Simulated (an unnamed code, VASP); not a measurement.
**SiNi in VASP and in the unnamed code**

```xyz
8
Lattice="5.1731 0.0000 0.0000 0.0000 3.3381 0.0000 0.0000 0.0000 5.6049" Properties=species:S:1:pos:R:3 pbc="T T T"
Ni    5.1328    2.5036    4.5539
Ni    2.6268    0.8345    1.7514
Ni    2.5463    2.5036    3.8535
Ni    0.0403    0.8345    1.0510
Si    3.5111    0.8345    5.1425
Si    4.2486    2.5036    2.3400
Si    0.9245    0.8345    3.2649
Si    1.6620    2.5036    0.4624
```

Alike in both runs: functional r2SCAN; k mesh 5 × 8 × 5; occupations fermi-dirac, width 0.05 eV; collinear spin.

|  | VASP | unnamed code |
| --- | --- | --- |
| version | VASP 6.6.1 | unnamed code |
| potentials or method | VASP PAW PBE potentials, release 64 (Ni, Si) | unnamed-code PAW |
| plane-wave cutoff (eV) | 520 | 500 |
| valence electrons in the cell | 56 | 88 |
| task | single point | band structure |

|  | VASP | unnamed code | unnamed code less VASP |
| --- | --- | --- | --- |
| gap on the k mesh at the Fermi level (eV) | none | none | - |
| pressure (GPa) | -3.2 | -3.2 | -0.01 |
| traceless stress, the component that is largest in VASP (GPa) | -2.22 | -2.26 | -0.047 |
| rms of the force components (eV/Å) | 0.059 | 0.060 | +0.0019 |
| net moment per atom (μB) | 0.00 | 0.00 | 0.000 |

VASP's potentials were made for PBE, not for r2SCAN. Atom by atom the forces differ by 0.004 eV/Å (rms over components). A gap of «none» marks a metal or a gap that the smearing closes. The functional is the same, so the differences come from potentials, cutoffs and numerics. VASP's potentials hold 56 valence electrons a cell and the unnamed code's 88, so a difference there can come from the potentials and not from the codes.

Noted on the unnamed code's run: the magnetic or orbital state may not be the lowest.

Time and hardware:

|  | VASP | unnamed code |
| --- | --- | --- |
| wall time | not given | 64 s |
| run on | 1 core | 4 threads |
| processor | virtual AMD Turin | Arm Neoverse V2 |
| launch command | `mpirun -np 1 vasp_std > vasp.out` | `dft run input.yaml --threads 4 --pin off --max-ram 11264MiB --backend cpu --events-out ev --progress --plain --runs-dir out` |

Each run was timed once on a host shared with other jobs, which can slow it. A run may also have computed things that aren't shown. The unnamed code was a development build. These times show the scale of the cost.
